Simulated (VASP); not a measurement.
Write the native input for VASP 6.6.1 that does the following.

```yaml
Task: single point
Functional: PBE
Potentials_or_basis: VASP PAW PBE potentials, release 64 (C)
Cutoff: 600 eV
k_mesh: 12 × 12 × 12
Occupations: gaussian, width 0.01 eV
Spin: no spin polarisation
Dipole_correction: no
Further_INCAR_settings: ALGO = Normal; EDIFF = 1e-06; NBANDS = 11
```

The structure of C lies in POSCAR:

```
C
1.0
    0.0000000000      1.7976220453      1.7976220453
    1.7976220453      0.0000000000      1.7976220453
    1.7976220453      1.7976220453      0.0000000000
C
2
Direct
    0.0000000000      0.0000000000      0.0000000000
    0.2500000000      0.2500000000      0.2500000000
```

One way to write it, as run:

INCAR

```
PREC     = Accurate       # precision mode
ENCUT    = 600            # plane-wave cutoff, eV
EDIFF    = 1E-6           # SCF threshold, eV
ISMEAR   = 0              # smearing method
SIGMA    = 0.01           # smearing width, eV
LREAL    = False          # projectors in reciprocal space
LASPH    = True           # aspherical terms in the spheres
NELM     = 120            # most SCF steps
ALGO     = Normal         # electronic algorithm
ISIF     = 2              # what is computed and relaxed
LWAVE    = False          # write WAVECAR
LCHARG   = False          # write CHGCAR
GGA      = PE             # functional
NBANDS   = 11             # bands
GGA_COMPAT= False
```

KPOINTS

```
regular mesh
0
Gamma
  12 12 12
```

Potentials or basis: VASP PAW PBE potentials, release 64 (C).

Launch:

```bash
$ cat potpaw_PBE.64/C/POTCAR > POTCAR
$ mpirun -np 1 vasp_std > vasp.out
```

It gave:

```
Pressure               : -8.3 GPa
Band gap on the k mesh : 4.10 eV (least direct gap 5.52 eV)
```

Caveat: the cell stands under tension.

Wall time 9.7 s on 1 thread of Intel Xeon 8481C (shared host), peak memory 0.12 GiB.
